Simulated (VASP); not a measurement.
# RbMgH2 (P6_3/mmc) in VASP: relaxation of cell and atoms with PBE

Aim: the relaxation of cell and atoms of RbMgH2 with PBE.

Everything below comes from runs of VASP 6.6.1. Logs are shortened: lines on timing, memory, paths and dates and some standing lists are left out, and cuts for length are marked.

## Step 1: The cell of the first run

It takes space group P6_3/mmc (No. 194, hexagonal). Conventional cell: a = 4.607 Å, b = 4.607 Å, c = 8.239 Å, α = 90.00°, β = 90.00°, γ = 120.00°. Within 2.7 Å of Rb (site symmetry -3m) lie 2 H at 2.06 Å. Within 3.5 Å of Mg (site symmetry -6m2) lie 6 H at 2.66 Å and 6 Rb at 3.36 Å. Within 2.7 Å of H (site symmetry -6m2) lie 2 Rb at 2.06 Å and 3 Mg at 2.66 Å and 3 H at 2.66 Å. Within 3.5 Å of H (site symmetry -6m2) lie 3 H at 2.66 Å and 3 Mg at 2.66 Å and 6 Rb at 3.36 Å.

The cell was generated, and may not be a known phase.

## Step 2: Relaxation of cell and atoms, PBE

File INCAR:

```
  PREC = Accurate
  ENCUT = 840
  EDIFF = 1E-7
  ISMEAR = 0
  SIGMA = 0.1
  LREAL = False
  LASPH = True
  NELM = 120
  ALGO = Normal
  ISIF = 3
  LWAVE = False
  LCHARG = False
  GGA = PE
  IBRION = 2
  NSW = 90
  EDIFFG = -0.04
  GGA_COMPAT = False
  NELMIN = 4
```

File KPOINTS:

```
Automatic mesh
0
Gamma
  6 6 2
```

File POSCAR:

```
RbMgH2
1.0
    4.6067942500      0.0000000000      0.0000000000
   -2.3033971200      3.9896008500      0.0000000000
    0.0000000000      0.0000000000      8.2393676000
Rb Mg H
2 2 4
Direct
    0.0000000000      0.0000000000      0.0000000000
    0.0000000000      0.0000000000      0.5000000000
    0.6666666700      0.3333333300      0.2500000000
    0.3333333300      0.6666666700      0.7500000000
    0.0000000000      0.0000000000      0.2500000000
    0.0000000000      0.0000000000      0.7500000000
    0.3333333300      0.6666666700      0.2500000000
    0.6666666700      0.3333333300      0.7500000000
```

Potentials or basis: VASP PAW PBE potentials, release 64 (Rb_sv, Mg_sv, H).

Started as:

```sh
cat potpaw_PBE.64/Rb_sv/POTCAR potpaw_PBE.64/Mg_sv/POTCAR potpaw_PBE.64/H/POTCAR > POTCAR
mpirun -np 1 vasp_std > vasp.out
```

OUTCAR:

```text
PREC = Accurate
   ENCUT = 840
   EDIFF = 1E-7
   ISMEAR = 0
   LREAL = False
   LASPH = True
   NELM = 120
   ISIF = 3
   GGA = PE
   IBRION = 2
   NSW = 90
   EDIFFG = -0.04
   NELMIN = 4

 ion  position               nearest neighbor table
   1  0.000  0.000  0.000-   5 2.06   6 2.06   3 3.36   4 3.36   4 3.36   3 3.36   3 3.36   4 3.36
                             2 4.12   2 4.12
   2  0.000  0.000  0.500-   5 2.06   6 2.06   3 3.36   4 3.36   4 3.36   3 3.36   3 3.36   4 3.36
                             1 4.12   1 4.12
   3  0.667  0.333  0.250-   1 3.36   2 3.36   1 3.36   2 3.36   1 3.36   2 3.36
   4  0.333  0.667  0.750-   1 3.36   2 3.36   1 3.36   2 3.36   1 3.36   2 3.36
   5  0.000  0.000  0.250-   1 2.06   2 2.06
   6  0.000  0.000  0.750-   1 2.06   2 2.06
   7  0.333  0.667  0.250-
   8  0.667  0.333  0.750-

  LATTYP: Found a hexagonal cell.
 ALAT       =     4.6067942500
 C/A-ratio  =     1.7885251984

  Lattice vectors:

 A1 = (   4.6067942500,   0.0000000000,   0.0000000000)
 A2 = (  -2.3033971200,   3.9896008500,   0.0000000000)
 A3 = (   0.0000000000,   0.0000000000,   8.2393676000)

Analysis of symmetry for initial positions (statically):
=====================================================================
 Subroutine PRICEL returns:
 Original cell was already a primitive cell.

 Routine SETGRP: Setting up the symmetry group for a
 hexagonal supercell.

 Subroutine GETGRP returns: Found 24 space group operations
 (whereof 12 operations were pure point group operations)
 out of a pool of 24 trial point group operations.

The static configuration has the point symmetry D_3d.
 The point group associated with its full space group is D_6h.

Analysis of symmetry for dynamics (positions and initial velocities):
=====================================================================
 Subroutine PRICEL returns:
 Original cell was already a primitive cell.

 Routine SETGRP: Setting up the symmetry group for a
 hexagonal supercell.

 Subroutine GETGRP returns: Found 24 space group operations
 (whereof 12 operations were pure point group operations)
 out of a pool of 24 trial point group operations.

The dynamic configuration has the point symmetry D_3d.
 The point group associated with its full space group is D_6h.

 Subroutine INISYM returns: Found 24 space group operations
 (whereof 12 operations are pure point group operations),
 and found     1 'primitive' translations

----------------------------------------------------------------------------------------

                                     Primitive cell

  volume of cell :     151.4336

  direct lattice vectors                    reciprocal lattice vectors
     4.606794250  0.000000000  0.000000000     0.217070689  0.125325820  0.000000000
    -2.303397120  3.989600850  0.000000000     0.000000000  0.250651641  0.000000000
     0.000000000  0.000000000  8.239367600     0.000000000  0.000000000  0.121368538

  length of vectors
     4.606794250  4.606794247  8.239367600     0.250651641  0.250651641  0.121368538

  position of ions in fractional coordinates (direct lattice)
     0.000000000  0.000000000  0.000000000
     0.000000000  0.000000000  0.500000000
     0.666666670  0.333333330  0.250000000
     0.333333330  0.666666670  0.750000000
     0.000000000  0.000000000  0.250000000
     0.000000000  0.000000000  0.750000000
     0.333333330  0.666666670  0.250000000
     0.666666670  0.333333330  0.750000000

  ion indices of the primitive-cell ions
   primitive index   ion index
                 1           1
                 2           2
                 3           3
                 4           4
                 5           5
                 6           6
                 7           7
                 8           8

----------------------------------------------------------------------------------------

 KPOINTS: Automatic mesh

Automatic generation of k-mesh.
 Grid dimensions read from file:
 generate k-points for:    6    6    2

 Generating k-lattice:

  Cartesian coordinates                     Fractional coordinates (reciprocal lattice)
     0.036178448  0.020887637  0.000000000     0.166666667  0.000000000  0.000000000
     0.000000000  0.041775274  0.000000000     0.000000000  0.166666667  0.000000000
     0.000000000  0.000000000  0.060684269     0.000000000  0.000000000  0.500000000

  Length of vectors
     0.041775273  0.041775274  0.060684269

  Shift w.r.t. Gamma in fractional coordinates (k-lattice)
     0.000000000  0.000000000  0.000000000

 Subroutine IBZKPT returns following result:
 ===========================================

 Found     14 irreducible k-points:

 Following reciprocal coordinates:
            Coordinates               Weight
  0.000000  0.000000  0.000000      1.000000
  0.166667  0.000000  0.000000      6.000000
  0.333333  0.000000  0.000000      6.000000
  0.500000 -0.000000  0.000000      3.000000
  0.166667  0.166667  0.000000      6.000000
  0.333333  0.166667  0.000000     12.000000
  0.333333  0.333333  0.000000      2.000000
  0.000000  0.000000  0.500000      1.000000
  0.166667  0.000000  0.500000      6.000000
  0.333333  0.000000  0.500000      6.000000
  0.500000 -0.000000  0.500000      3.000000
  0.166667  0.166667  0.500000      6.000000
  0.333333  0.166667  0.500000     12.000000
  0.333333  0.333333  0.500000      2.000000
   k-points           NKPTS =     14   k-points in BZ     NKDIM =     14   number of bands    NBANDS=     26
   number of dos      NEDOS =    301   number of ions     NIONS =      8
   total plane-waves  NPLWV = 184320
   dimension x,y,z NGX =    48 NGY =   48 NGZ =   80
   dimension x,y,z NGXF=    96 NGYF=   96 NGZF=  160
   ions per type =               2   2   4
   NGX,Y,Z   is equivalent  to a cutoff of  17.32, 17.32, 16.14 a.u.
   NGXF,Y,Z  is equivalent  to a cutoff of  34.64, 34.64, 32.28 a.u.
 SYSTEM =  unknown system
   PREC   = accura    normal or accurate (medium, high low for compatibility)
   ISTART =      0    job   : 0-new  1-cont  2-samecut
   ICHARG =      2    charge: 1-file 2-atom 10-const
   ISPIN  =      1    spin polarized calculation?
   LNONCOLLINEAR =      F non collinear calculations
   LSORBIT =      F    spin-orbit coupling
   LASPH  =      T    aspherical Exc in radial PAW
   ENCUT  =  840.0 eV  61.74 Ry    7.86 a.u.  10.89 10.89 19.47*2*pi/ulx,y,z
   NELM   =    120;   NELMIN=  4; NELMDL= -5     # of ELM steps
   EDIFF  = 0.1E-06   stopping-criterion for ELM
   LREAL  =      F    real-space projection
   EDIFFG = -.4E-01   stopping-criterion for IOM
   NSW    =     90    number of steps for IOM
   IBRION =      2    ionic relax: 0-MD 1-quasi-New 2-CG
   NFREE  =      1    steps in history (QN), initial steepest desc. (CG)
   ISIF   =      3    stress and relaxation
   ISYM   =      2    0-nonsym 1-usesym 2-fastsym
   POTIM  = 0.5000    time-step for ionic-motion
   TEBEG  =    0.0;   TEEND  =   0.0 temperature during run
   PSTRESS=    0.0 pullay stress
   NELECT =      42.0000    total number of electrons
   NUPDOWN=      -1.0000    fix difference up-down
   EMIN   =  10.00;   EMAX   =-10.00  energy-range for DOS
   EFERMI =   0.00;   METHOD = LEGACY
   ISMEAR =     0;   SIGMA  =   0.10  broadening in eV -4-tet -1-fermi 0-gaus
   EFERMI_NEDOS =   21; number of points for ismear=-14 and -15
   IALGO  =     38    algorithm
   IMIX   =      4    mixing-type and parameters
     AMIX     =   0.40;   BMIX     =  1.00
     AMIX_MAG =   1.60;   BMIX_MAG =  1.00
  volume/ion in A,a.u.               =      18.93       127.74
  Fermi-wavevector in a.u.,A,eV,Ry     =   1.067621  2.017512 15.508127  1.139815
  Thomas-Fermi vector in A             =   2.203244
   LORBIT       =      0    0 simple, 1 ext, 2 COOP (PROOUT), +10 PAW based schemes
   GGA     = PE    functional components
   LHFCALC =     F    Hartree Fock is set to
   AEXX    =    0.0000 exact exchange contribution
   IVDW    =     0    specifies the selected vdW correction
   LEPSILON=     F    determine dielectric tensor
   LRPA    =     F    only Hartree local field effects (RPA)
 conjugate gradient relaxation of ions
 non-spin polarized calculation
 Gauss-broadening in eV      SIGMA  =   0.10
  energy-cutoff  :      840.00
  volume of cell :      151.43
 maximum number of plane-waves:      8400
 NGX is ok and might be reduce to    48

--------------------------------------- Ionic step        1  -------------------------------------------

 number of electron      42.0000004 magnetization

 Free energy of the ion-electron system (eV)
  ---------------------------------------------------
  ext. energy  EPLUGINS =         0.00000000
  ---------------------------------------------------
  free energy    TOTEN  =       -11.94255777 eV

  energy without entropy =      -11.92225477  energy(sigma->0) =      -11.93240627

------------------------ aborting loop because EDIFF is reached ----------------------------------------

  FORCE on cell =-STRESS in cart. coord.  units (eV):
  Direction    XX          YY          ZZ          XY          YZ          ZX
  --------------------------------------------------------------------------------------
  -------------------------------------------------------------------------------------
  Total       -0.8118685     -0.8118685     17.5238448     -0.0000000      0.0000000      0.0000000
  in kB       -8.5896231     -8.5896231    185.4034610     -0.0000000      0.0000000      0.0000000
  external PRESSURE =      56.0747383 kB  Pullay stress =       0.0000000 kB
[... 107 lines left out ...]
  FREE ENERGIE OF THE ION-ELECTRON SYSTEM (eV)
  ---------------------------------------------------
  free  energy   TOTEN  =       -14.2180417225 eV

  energy  without entropy=      -14.1985847168  energy(sigma->0) =      -14.20831322

[... ionic steps 4 to 8 ...]

--------------------------------------- Ionic step        9  -------------------------------------------

 number of electron      42.0000052 magnetization

------------------------ aborting loop because EDIFF is reached ----------------------------------------

  FORCE on cell =-STRESS in cart. coord.  units (eV):
  Direction    XX          YY          ZZ          XY          YZ          ZX
  --------------------------------------------------------------------------------------
  -------------------------------------------------------------------------------------
  Total       -0.4770099     -0.4770099     -0.8312890     -0.0000000      0.0000000      0.0000000
  in kB       -4.8010803     -4.8010803     -8.3668819     -0.0000000      0.0000000      0.0000000
  external PRESSURE =      -5.9896808 kB  Pullay stress =       0.0000000 kB
[... 69 lines left out ...]
  energy  without entropy=      -14.8702967278  energy(sigma->0) =      -14.88829561

--------------------------------------- Ionic step       11  -------------------------------------------

 number of electron      42.0000050 magnetization

 Free energy of the ion-electron system (eV)
  ---------------------------------------------------
  ext. energy  EPLUGINS =         0.00000000
  ---------------------------------------------------
  free energy    TOTEN  =       -14.91119087 eV

  energy without entropy =      -14.87626428  energy(sigma->0) =      -14.89372758

 E-fermi :   1.6516     XC(G=0):  -7.9931

 val. band max:        1.6307643209   @ k =   0.1667   0.1667   0.5000
 cond. band min:       1.6640357158   @ k =   0.1667   0.0000   0.0000
 fundamental gap:      0.0332713949
 Fermi energy:         1.6516361365

 k-point     1 :       0.0000    0.0000    0.0000
  band No.  band energies     occupation
      1     -74.8885      2.00000
      2     -74.8885      2.00000
      3     -41.7274      2.00000
      4     -41.7271      2.00000
      5     -41.6147      2.00000
      6     -41.6147      2.00000
[... 430 lines left out ...]
  FREE ENERGIE OF THE ION-ELECTRON SYSTEM (eV)
  ---------------------------------------------------
  free  energy   TOTEN  =       -14.9111908718 eV

  energy  without entropy=      -14.8762642838  energy(sigma->0) =      -14.89372758

 reached required accuracy - stopping structural energy minimisation
```

Run time: 18 min. Hardware: 1 thread of Intel Xeon Platinum 8488C (Sapphire Rapids), shared host; peak memory 0.55 GiB.

Results:

```yaml
Free_energy: -14.9112 eV
Relaxed_volume: 19.44 Å³/atom
Relaxed_cell: a = 3.971 Å, b = 3.971 Å, c = 11.388 Å, α = 90.00°, β = 90.00°, γ = 120.00°
Space_group_after_relaxing_to_0.1_Å: P6_3/mmc (No. 194)
Energy_gained_by_relaxing: 371.1 meV/atom
Ionic_steps: 11
Pressure_after_relaxing: -0.1 GPa
Band_gap_on_the_k_mesh: zero (bands 21 and 22 overlap by 1.79 eV)
```

Stress tensor (GPa, compression positive):
```
 0.01  0.00  0.00
 0.00  0.01  0.00
 0.00  0.00 -0.25
```

The path:
```tsv
step	energy change (eV)	largest force (eV/Å)	pressure (GPa)	volume (Å³)
1	0.0000	0.0000	5.61	151.43
2	-1.4581	0.0000	1.66	165.80
3	-2.2755	0.0000	-1.75	186.71
4	-2.3325	0.0000	-2.34	192.57
5	-2.3393	0.0000	-2.57	195.09
6	-2.6475	0.0000	-2.23	182.97
7	-2.8884	0.0000	-1.50	168.95
8	-2.7858	0.0000	2.27	141.67
9	-2.9610	0.0000	-0.60	159.18
10	-2.9637	0.0000	-0.35	157.13
11	-2.9686	0.0000	-0.08	155.49
```

Final structure:
```
Rb Mg H
1.0
     3.97072    0.00000    0.00000
    -1.98536    3.43875    0.00000
     0.00000    0.00000   11.38773
Rb Mg H
2 2 4
Direct
  0.00000 0.00000 0.00000
  0.00000 0.00000 0.50000
  0.66667 0.33333 0.25000
  0.33333 0.66667 0.75000
  0.00000 0.00000 0.25000
  0.00000 0.00000 0.75000
  0.33333 0.66667 0.25000
  0.66667 0.33333 0.75000
```

Levels at points of the mesh, in eV from the Fermi level:
```csv
k point,band 17,band 18,band 19,band 20,band 21,band 22,band 23,band 24,band 25,band 26
"(0.00, 0.00, 0.00)",-6.83,-6.31,-1.89,-0.49,0.89,0.91,0.93,3.07,4.28,4.28
"(0.50, 0.00, 0.00)",-4.57,-4.24,-3.40,-3.03,0.29,0.46,1.37,1.37,1.78,2.82
"(0.00, 0.00, 0.50)",-6.58,-6.58,-1.28,-1.28,0.72,0.72,2.09,2.09,4.42,4.42
"(0.50, 0.00, 0.50)",-4.40,-4.40,-3.24,-3.24,0.40,0.40,1.52,1.52,1.98,1.98
```

Caveat: the k points lie up to 0.30 Å⁻¹ apart in the final cell, too coarse for converged energies and pressures of a metal; a cell axis changed by over 15 % at a fixed basis, so the end point is rough.

The gap in the log of VASP goes by the Fermi energy; the results here count the filled bands.